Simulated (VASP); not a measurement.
**Pd: relaxation of shape and atoms at fixed volume with PBE**

Crystal: Pd.

```
CELL_PARAMETERS angstrom
2.37008 0.00000 0.00000
-1.18504 2.05255 0.00000
0.00000 0.00000 2.32236
ATOMIC_POSITIONS crystal
Pd 0.00000 0.00000 0.00000
```

This isn't the form of Pd at room conditions, which is fcc.

```
Program                : VASP 6.6.1
Task                   : relaxation of shape and atoms at fixed volume
Functional             : PBE
Potentials or basis    : VASP PAW PBE potentials, release 64 (Pd)
Cutoff                 : 500 eV
k mesh                 : 16 × 16 × 15
Occupations            : fermi-dirac, width 0.08 eV
Spin                   : no spin polarisation
Dipole correction      : no
Further INCAR settings : ALGO = Normal; EDIFF = 1e-07; IBRION = 2; EDIFFG = -0.005; NSW = 50; ISIF = 4
```

- Energy gained by relaxing: 10.1 meV/atom
- Ionic steps: 4
- Pressure after relaxing: 151.2 GPa
- Band gap on the k mesh: zero (bands 5 and 6 overlap by 4.05 eV)

Step by step:
```csv
step,energy change (eV),largest force (eV/Å),pressure (GPa),volume (Å³)
1,0.0000,0.0000,152.11,11.30
2,0.1410,0.0000,153.88,11.30
3,-0.0100,0.0000,151.19,11.30
4,-0.0101,0.0000,151.18,11.30
```

Final structure:
```cif
data_structure
_symmetry_space_group_name_H-M 'P 1'
_symmetry_Int_Tables_number 1
_cell_length_a 2.3839
_cell_length_b 2.3839
_cell_length_c 2.2955
_cell_angle_alpha 90.000
_cell_angle_beta 90.000
_cell_angle_gamma 120.000
_cell_volume 11.30
loop_
_atom_site_label
_atom_site_type_symbol
_atom_site_fract_x
_atom_site_fract_y
_atom_site_fract_z
_atom_site_occupancy
Pd1 Pd 0.00000 0.00000 0.00000 1
```

Levels at points of the mesh, in eV from the Fermi level:
| k point | band 3 | band 4 | band 5 | band 6 | band 7 | band 8 |
| --- | --- | --- | --- | --- | --- | --- |
| (0.00, 0.00, 0.00) | -4.66 | -4.66 | 0.23 | 0.23 | 17.16 | 18.58 |
| (0.50, 0.00, 0.00) | -2.96 | -0.45 | 0.26 | 0.68 | 9.66 | 16.99 |

It took 57 s on 1 thread of Intel Xeon 8259CL (shared host), peak memory 0.14 GiB.
